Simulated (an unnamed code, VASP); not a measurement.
## Two plane-wave programs on TaC

INCAR

```
PREC = Accurate ; ENCUT = 600
EDIFF = 1E-6 ; ISMEAR = 0
SIGMA = 0.1 ; LREAL = F
LASPH = T ; NELM = 120
ALGO = Normal ; ISIF = 2
LWAVE = F ; LCHARG = F
GGA = PE ; NBANDS = 23
GGA_COMPAT = F
```

File KPOINTS:

```
regular mesh
0
Gamma
  16 16 12
```

POSCAR

```
TaC
1.0
    2.2377006500      2.2377006500      0.0000000000
   -2.2377006500      2.2377006500      0.0000000000
    0.0000000000      0.0000000000      4.4754013000
Ta C
2 2
Direct
    0.0000000000      0.0000000000      0.0000000000
    0.5000000000      0.5000000000      0.5000000000
    0.5000000000      0.5000000000      0.0000000000
    0.0000000000      0.0000000000      0.5000000000
```

Input for the unnamed code:

```yaml
crystal:
  lattice:
    - [2.2377006506, 2.2377006506, 0.0]
    - [-2.2377006506, 2.2377006506, 0.0]
    - [0.0, 0.0, 4.4754013012]
  atoms:
    - { symbol: Ta, position: [0.0, 0.0, 0.0] }
    - { symbol: Ta, position: [0.5, 0.5, 0.5] }
    - { symbol: C, position: [0.5, 0.5, 0.0] }
    - { symbol: C, position: [0.0, 0.0, 0.5] }
basis:
  ecutwfc: 420
kpoints:
  mp_grid: { grid: [16, 16, 12] }
hamiltonian:
  xc: pbe
scf:
  occupations: { method: gaussian, width: 0.1 }
output:
  forces: true
  stress: true
  eigenvalues: true
```

Alike in both runs: task single point; functional PBE; k mesh 16 × 16 × 12; occupations gaussian, width 0.1 eV; no spin polarisation.

|  | VASP | unnamed code |
| --- | --- | --- |
| version | VASP 6.6.1 | unnamed code |
| potentials or method | VASP PAW PBE potentials, release 64 (Ta_pv, C) | scalar-relativistic, plane waves, PAW |
| plane-wave cutoff (eV) | 600 | 420 |
| valence electrons in the cell | 30 | 34 |

|  | VASP | unnamed code | unnamed code less VASP |
| --- | --- | --- | --- |
| gap on the k mesh at the Fermi level (eV) | none | none | - |
| pressure (GPa) | 0.6 | 0.0 | -0.57 |

A gap of «none» marks a metal or a gap that the smearing closes. VASP's potentials hold 30 valence electrons a cell and the unnamed code's 34, so a difference there can come from the potentials and not from the codes.

Spin-orbit coupling is off throughout.

Run times:

- unnamed code: 4 s of wall time on 1 thread of an AMD EPYC 9R45 (Zen 5), started by `dft run input.yaml --threads 1 --pin off --max-ram 2560MiB --backend cpu --events-out ev --progress --plain --runs-dir out`.

Each run was timed once on a host shared with other jobs, which can slow it. A run may also have computed things that aren't shown. The unnamed code was a development build.
